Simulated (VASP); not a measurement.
Here is a VASP 6.6.1 calculation.

POSCAR

```
TePb
1.0
    3.9910152007      0.0000000000      0.0000000000
    0.0000000000      3.9910152007      0.0000000000
    0.0000000000      0.0000000000      3.9910152007
Pb Te
1 1
Direct
    0.0000000000      0.0000000000      0.0000000000
    0.5000000000      0.5000000000      0.5000000000
```

The input INCAR.step1:

```
  PREC = Accurate
  ENCUT = 520
  EDIFF = 1E-5
  ISMEAR = -1
  SIGMA = 0.05
  LREAL = F
  LASPH = T
  NELM = 80
  ALGO = Normal
  ISIF = 2
  LWAVE = T
  NBANDS = 17
  GGA = PE
```

Contents of INCAR.step2:

```
  PREC = Accurate
  ENCUT = 520
  EDIFF = 1E-7
  ISMEAR = -1
  SIGMA = 0.05
  LREAL = F
  LASPH = T
  NELM = 80
  ALGO = Normal
  ISIF = 2
  LWAVE = F
  LCHARG = T
  GGA = PE
  LHFCALC = T
  HFSCREEN = 0.2079
  PRECFOCK = Normal
  LELF = T
  LVHAR = T
  NBANDS = 17
  ISTART = 1
```

Contents of KPOINTS:

```
regular mesh
0
Gamma
  4 4 4
```

Potentials or basis: VASP PAW PBE potentials, release 64 (Pb_d, Te).

Run with:

```bash
$ cat potpaw_PBE.64/Pb_d/POTCAR potpaw_PBE.64/Te/POTCAR > POTCAR
$ cp INCAR.step1 INCAR
$ mpirun -np 1 vasp_std > vasp.out
$ cp INCAR.step2 INCAR
$ mpirun -np 1 vasp_std > vasp.out
```

Problem. What does it give for the band gap on the k mesh?

Solution. Zero (bands 10 and 11 overlap by 1.22 eV).

Problem. Predict the pressure.

Solution. -0.1 GPa.

Caveat: the k points lie up to 0.39 Å⁻¹ apart, too coarse for converged energies and pressures of a metal; the PAW data sets were made with another functional, which shifts forces and pressure a little; spin-orbit coupling is left out, which moves the levels of the heavy elements.

The HSE06 single point behind this (2 atoms in its input) needed 7.2 min (wall time) on one MPI rank of Intel Xeon 6975P-C (Granite Rapids). The host was shared with other jobs.
